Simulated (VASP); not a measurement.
# Al12C in VASP: relaxation of the atoms with PBE

Aim: the relaxation of the atoms of Al12C with PBE.

All numbers are computed with VASP 6.6.1; they aren't measurements. Logs are shortened: lines on timing, memory, paths and dates and some standing lists are left out, and cuts for length are marked.

## 1. The cell of the first run

The cell holds a slab with vacuum, 13 atoms: a = 5.714 Å, b = 5.714 Å, c = 20.101 Å, α = 90.00°, β = 90.00°, γ = 120.00°.

## 2. Relaxation of the atoms, PBE

The input, INCAR:

```
SYSTEM = Al12C
ALGO = Fast
DIPOL = 0.5 0.5 0.328
EDIFF = 1E-7
EDIFFG = -0.025
ENCUT = 520
GGA = PE
IBRION = 2
IDIPOL = 3
ISIF = 2
ISMEAR = 0
KPAR = 4
LASPH = .True.
LCHARG = .False.
LDIPOL = .True.
LREAL = .False.
LWAVE = .False.
NELM = 100
NSW = 36
PREC = Accurate
SIGMA = 0.1
```

The input, KPOINTS:

```
k-points
0
Gamma
  6 6 1
  0 0 0
```

The input, POSCAR:

```
Al12C
1.0
    5.7135165837      0.0000000000      0.0000000000
   -2.8567582918      4.9480505064      0.0000000000
    0.0000000000      0.0000000000     20.1013782189
Al C
12 1
Selective dynamics
Direct
    0.3333333333      0.1666666667      0.1989913307  F F F
    0.3333333333      0.6666666667      0.1989913307  F F F
    0.8333333333      0.1666666667      0.1989913307  F F F
    0.8333333333      0.6666666667      0.1989913307  F F F
    0.1666666667      0.3333333333      0.3134471524  F F F
    0.1666666667      0.8333333333      0.3134471524  F F F
    0.6666666667      0.3333333333      0.3134471524  F F F
    0.6666666667      0.8333333333      0.3134471524  F F F
    0.0000000000      0.0000000000      0.4278999243  F F F
    0.0000000000      0.5000000000      0.4278999243  F F F
    0.5000000000      0.0000000000      0.4278999243  F F F
    0.5000000000      0.5000000000      0.4278999243  F F F
    0.1666666667      0.0833333333      0.5084551793  F F T
```

Potentials or basis: VASP PAW PBE potentials, release 64 (Al, C).

Started as:

```bash
$ cat potpaw_PBE.64/Al/POTCAR potpaw_PBE.64/C/POTCAR > POTCAR
$ mpirun -np 4 vasp_std > vasp.out
```

OUTCAR:

```text
SYSTEM = Al12C
   EDIFF = 1E-7
   EDIFFG = -0.025
   ENCUT = 520
   GGA = PE
   IBRION = 2
   ISIF = 2
   ISMEAR = 0
   LASPH = .True.
   LREAL = .False.
   NELM = 100
   NSW = 36
   PREC = Accurate

 ion  position               nearest neighbor table
   1  0.333  0.167  0.199-   5 2.83   6 2.83   7 2.83   2 2.86   2 2.86   3 2.86   3 2.86   4 2.86
                             4 2.86
   2  0.333  0.667  0.199-   6 2.83   5 2.83   8 2.83   1 2.86   1 2.86   4 2.86   4 2.86   3 2.86
                             3 2.86
   3  0.833  0.167  0.199-   7 2.83   8 2.83   5 2.83   4 2.86   4 2.86   1 2.86   1 2.86   2 2.86
                             2 2.86
   4  0.833  0.667  0.199-   8 2.83   7 2.83   6 2.83   3 2.86   3 2.86   2 2.86   2 2.86   1 2.86
                             1 2.86
   5  0.167  0.333  0.313-   9 2.83  12 2.83  10 2.83   1 2.83   2 2.83   3 2.83   6 2.86   6 2.86
                             7 2.86   7 2.86   8 2.86   8 2.86
   6  0.167  0.833  0.313-  10 2.83  11 2.83   9 2.83   2 2.83   1 2.83   4 2.83   5 2.86   5 2.86
                             8 2.86   8 2.86   7 2.86   7 2.86
   7  0.667  0.333  0.313-  11 2.83  10 2.83  12 2.83   3 2.83   4 2.83   1 2.83   8 2.86   8 2.86
                             5 2.86   5 2.86   6 2.86   6 2.86
   8  0.667  0.833  0.313-  12 2.83   9 2.83  11 2.83   4 2.83   3 2.83   2 2.83   7 2.86   7 2.86
                             6 2.86   6 2.86   5 2.86   5 2.86
   9  0.000  0.000  0.428-  13 1.82   5 2.83   8 2.83   6 2.83  10 2.86  10 2.86  11 2.86  11 2.86
                            12 2.86  12 2.86
  10  0.000  0.500  0.428-   6 2.83   7 2.83   5 2.83   9 2.86   9 2.86  12 2.86  12 2.86  11 2.86
                            11 2.86
  11  0.500  0.000  0.428-  13 2.72   7 2.83   6 2.83   8 2.83  12 2.86  12 2.86   9 2.86   9 2.86
                            10 2.86  10 2.86
  12  0.500  0.500  0.428-  13 2.72   8 2.83   5 2.83   7 2.83  11 2.86  11 2.86  10 2.86  10 2.86
                             9 2.86   9 2.86
  13  0.167  0.083  0.508-   9 1.82  11 2.72  12 2.72

  LATTYP: Found a hexagonal cell.
 ALAT       =     5.7135165837
 C/A-ratio  =     3.5182147325

  Lattice vectors:

 A1 = (   5.7135165837,   0.0000000000,   0.0000000000)
 A2 = (  -2.8567582918,   4.9480505064,   0.0000000000)
 A3 = (   0.0000000000,   0.0000000000,  20.1013782189)

Analysis of symmetry for initial positions (statically):
=====================================================================
 Subroutine PRICEL returns:
 Original cell was already a primitive cell.

 Routine SETGRP: Setting up the symmetry group for a
 hexagonal supercell.

 Subroutine GETGRP returns: Found  2 space group operations
 (whereof  2 operations were pure point group operations)
 out of a pool of 24 trial point group operations.

The static configuration has the point symmetry C_1h.

Analysis of symmetry for dynamics (positions and initial velocities):
=====================================================================
 Subroutine PRICEL returns:
 Original cell was already a primitive cell.

 Routine SETGRP: Setting up the symmetry group for a
 hexagonal supercell.

 Subroutine GETGRP returns: Found  2 space group operations
 (whereof  2 operations were pure point group operations)
 out of a pool of 24 trial point group operations.

The dynamic configuration has the point symmetry C_1h.

Analysis of constrained symmetry for selective dynamics:
=====================================================================
 Subroutine PRICEL returns:
 Original cell was already a primitive cell.

 Routine SETGRP: Setting up the symmetry group for a
 hexagonal supercell.

 Subroutine GETGRP returns: Found  2 space group operations
 (whereof  2 operations were pure point group operations)
 out of a pool of 24 trial point group operations.

The constrained configuration has the point symmetry C_1h.

 Subroutine INISYM returns: Found  2 space group operations
 (whereof  2 operations are pure point group operations),
 and found     1 'primitive' translations

----------------------------------------------------------------------------------------

                                     Primitive cell

  volume of cell :     568.2814

  direct lattice vectors                    reciprocal lattice vectors
     5.713516584  0.000000000  0.000000000     0.175023558  0.101049898  0.000000000
    -2.856758292  4.948050506  0.000000000     0.000000000  0.202099796  0.000000000
[... 58 lines left out ...]
 ===========================================

 Found     13 irreducible k-points:

 Following reciprocal coordinates:
            Coordinates               Weight
  0.000000  0.000000  0.000000      1.000000
  0.166667 -0.000000  0.000000      2.000000
  0.000000  0.166667  0.000000      4.000000
  0.333333 -0.000000  0.000000      2.000000
  0.000000  0.333333  0.000000      4.000000
  0.500000 -0.000000  0.000000      1.000000
  0.000000  0.500000  0.000000      2.000000
  0.166667  0.166667  0.000000      4.000000
 -0.166667  0.333333  0.000000      2.000000
  0.333333  0.166667  0.000000      4.000000
 -0.166667  0.500000  0.000000      4.000000
  0.500000  0.333333  0.000000      4.000000
  0.333333  0.333333  0.000000      2.000000
   k-points           NKPTS =     13   k-points in BZ     NKDIM =     13   number of bands    NBANDS=     27
   number of dos      NEDOS =    301   number of ions     NIONS =     13
   total plane-waves  NPLWV = 264600
   dimension x,y,z NGX =    42 NGY =   42 NGZ =  150
   dimension x,y,z NGXF=    84 NGYF=   84 NGZF=  300
   ions per type =              12   1
   NGX,Y,Z   is equivalent  to a cutoff of  12.22, 12.22, 12.41 a.u.
   NGXF,Y,Z  is equivalent  to a cutoff of  24.44, 24.44, 24.81 a.u.
 SYSTEM =  Al12C
   PREC   = accura    normal or accurate (medium, high low for compatibility)
   ISTART =      0    job   : 0-new  1-cont  2-samecut
   ICHARG =      2    charge: 1-file 2-atom 10-const
   ISPIN  =      1    spin polarized calculation?
   LNONCOLLINEAR =      F non collinear calculations
   LSORBIT =      F    spin-orbit coupling
   LASPH  =      T    aspherical Exc in radial PAW
   ENCUT  =  520.0 eV  38.22 Ry    6.18 a.u.  10.62 10.62 37.38*2*pi/ulx,y,z
   NELM   =    100;   NELMIN=  2; NELMDL= -5     # of ELM steps
   EDIFF  = 0.1E-06   stopping-criterion for ELM
   LREAL  =      F    real-space projection
   EDIFFG = -.3E-01   stopping-criterion for IOM
   NSW    =     36    number of steps for IOM
   IBRION =      2    ionic relax: 0-MD 1-quasi-New 2-CG
   NFREE  =      1    steps in history (QN), initial steepest desc. (CG)
   ISIF   =      2    stress and relaxation
   ISYM   =      2    0-nonsym 1-usesym 2-fastsym
   POTIM  = 0.5000    time-step for ionic-motion
   TEBEG  =    0.0;   TEEND  =   0.0 temperature during run
   PSTRESS=    0.0 pullay stress
   NELECT =      40.0000    total number of electrons
   NUPDOWN=      -1.0000    fix difference up-down
   EMIN   =  10.00;   EMAX   =-10.00  energy-range for DOS
   EFERMI =   0.00;   METHOD = LEGACY
   ISMEAR =     0;   SIGMA  =   0.10  broadening in eV -4-tet -1-fermi 0-gaus
   EFERMI_NEDOS =   21; number of points for ismear=-14 and -15
   IALGO  =     68    algorithm
   IMIX   =      4    mixing-type and parameters
     AMIX     =   0.40;   BMIX     =  1.00
     AMIX_MAG =   1.60;   BMIX_MAG =  1.00
  volume/ion in A,a.u.               =      43.71       295.00
  Fermi-wavevector in a.u.,A,eV,Ry     =   0.675938  1.277338  6.216400  0.456892
  Thomas-Fermi vector in A             =   1.753103
   LORBIT       =      0    0 simple, 1 ext, 2 COOP (PROOUT), +10 PAW based schemes
   GGA     = PE    functional components
   LHFCALC =     F    Hartree Fock is set to
   AEXX    =    0.0000 exact exchange contribution
   IVDW    =     0    specifies the selected vdW correction
   LEPSILON=     F    determine dielectric tensor
   LRPA    =     F    only Hartree local field effects (RPA)
 conjugate gradient relaxation of ions
 non-spin polarized calculation
 RMM-DIIS sequential band-by-band and
 Gauss-broadening in eV      SIGMA  =   0.10
  energy-cutoff  :      520.00
  volume of cell :      568.28
 maximum number of plane-waves:     15351
   NGX = 21   NGY = 21   NGZ = 75

--------------------------------------- Ionic step        1  -------------------------------------------

 number of electron      40.0000001 magnetization

 Free energy of the ion-electron system (eV)
  ---------------------------------------------------
  ext. energy  EPLUGINS =         0.00000000
  ---------------------------------------------------
  free energy    TOTEN  =       -47.02109278 eV

  energy without entropy =      -46.99441306  energy(sigma->0) =      -47.00775292

------------------------ aborting loop because EDIFF is reached ----------------------------------------

  FORCE on cell =-STRESS in cart. coord.  units (eV):
  Direction    XX          YY          ZZ          XY          YZ          ZX
  --------------------------------------------------------------------------------------
  -------------------------------------------------------------------------------------
  Total       -3.7617807     -4.1462528      2.4953094      0.3329627      2.3670352      4.0998269
  in kB      -10.6057309    -11.6896878      7.0351205      0.9387342      6.6734721     11.5587975
  external PRESSURE =      -5.0867661 kB  Pullay stress =       0.0000000 kB
[... 81 lines left out ...]
--------------------------------------- Ionic step        3  -------------------------------------------

 number of electron      40.0000001 magnetization

 dipolmoment           0.000000      0.000000      0.295762 electrons x Angstroem

 Free energy of the ion-electron system (eV)
  ---------------------------------------------------
  ext. energy  EPLUGINS =         0.00000000
  ---------------------------------------------------
  free energy    TOTEN  =       -47.02899946 eV

  energy without entropy =      -47.00235442  energy(sigma->0) =      -47.01567694

 E-fermi :  -0.2046     XC(G=0):  -4.6183

 val. band max:       -0.2255366561   @ k =   0.5000  -0.0000   0.0000
 cond. band min:      -0.2038836660   @ k =   0.0000   0.1667   0.0000
 fundamental gap:      0.0216529901
 Fermi energy:        -0.2046245095

 k-point     1 :       0.0000    0.0000    0.0000
  band No.  band energies     occupation
      1     -10.9832      2.00000
      2     -10.0061      2.00000
      3      -8.4784      2.00000
      4      -5.9139      2.00000
      5      -4.9778      2.00000
      6      -4.9623      2.00000
[... 379 lines left out ...]
     26       2.2997      0.00000
     27       2.4127      0.00000

------------------------ aborting loop because EDIFF is reached ----------------------------------------

 vacuum level on the upper side and lower side of the slab       (xc-potential included)         0.898        -0.973

  FORCE on cell =-STRESS in cart. coord.  units (eV):
  Direction    XX          YY          ZZ          XY          YZ          ZX
  --------------------------------------------------------------------------------------
  -------------------------------------------------------------------------------------
  Total       -3.8211953     -4.0985335      1.5468023      0.2401820      2.1325170      3.6936296
  in kB      -10.7732406    -11.5551509      4.3609583      0.6771541      6.0122860     10.4135898
  external PRESSURE =      -5.9891444 kB  Pullay stress =       0.0000000 kB
[... 28 lines left out ...]
  FREE ENERGIE OF THE ION-ELECTRON SYSTEM (eV)
  ---------------------------------------------------
  free  energy   TOTEN  =       -47.0289994639 eV

  energy  without entropy=      -47.0023544166  energy(sigma->0) =      -47.01567694

 reached required accuracy - stopping structural energy minimisation

 vacuum level on the upper side and lower side of the slab         5.629         3.711
```

It took 7 min on 4 MPI ranks of Oxide Virtual Turin-like, shared host; peak memory 0.7 GiB.

Results:

```
Free energy               : -47.0290 eV
Energy gained by relaxing : 0.6 meV/atom
Ionic steps               : 3
Band gap on the k mesh    : zero (bands 20 and 21 overlap by 0.49 eV)
```

The path:
| step | energy change (eV) | largest force on free atoms (eV/Å) | pressure (GPa) |
| --- | --- | --- | --- |
| 1 | 0.0000 | 0.5225 | -0.51 |
| 2 | -0.0077 | 0.0915 | -0.58 |
| 3 | -0.0079 | 0.0004 | -0.60 |

Final structure:
```
Al C
1.0
     5.71352    0.00000    0.00000
    -2.85676    4.94805    0.00000
     0.00000    0.00000   20.10138
Al C
12 1
Cartesian
  1.4284 0.8247 4.0000
  0.0000 3.2987 4.0000
  4.2851 0.8247 4.0000
  2.8568 3.2987 4.0000
  0.0000 1.6494 6.3007
  -1.4284 4.1234 6.3007
  2.8568 1.6494 6.3007
  1.4284 4.1234 6.3007
  0.0000 0.0000 8.6014
  -1.4284 2.4740 8.6014
  2.8568 0.0000 8.6014
  1.4284 2.4740 8.6014
  0.7142 0.4123 10.2515
```

The gap in the log of VASP goes by the Fermi energy; the results here count the filled bands.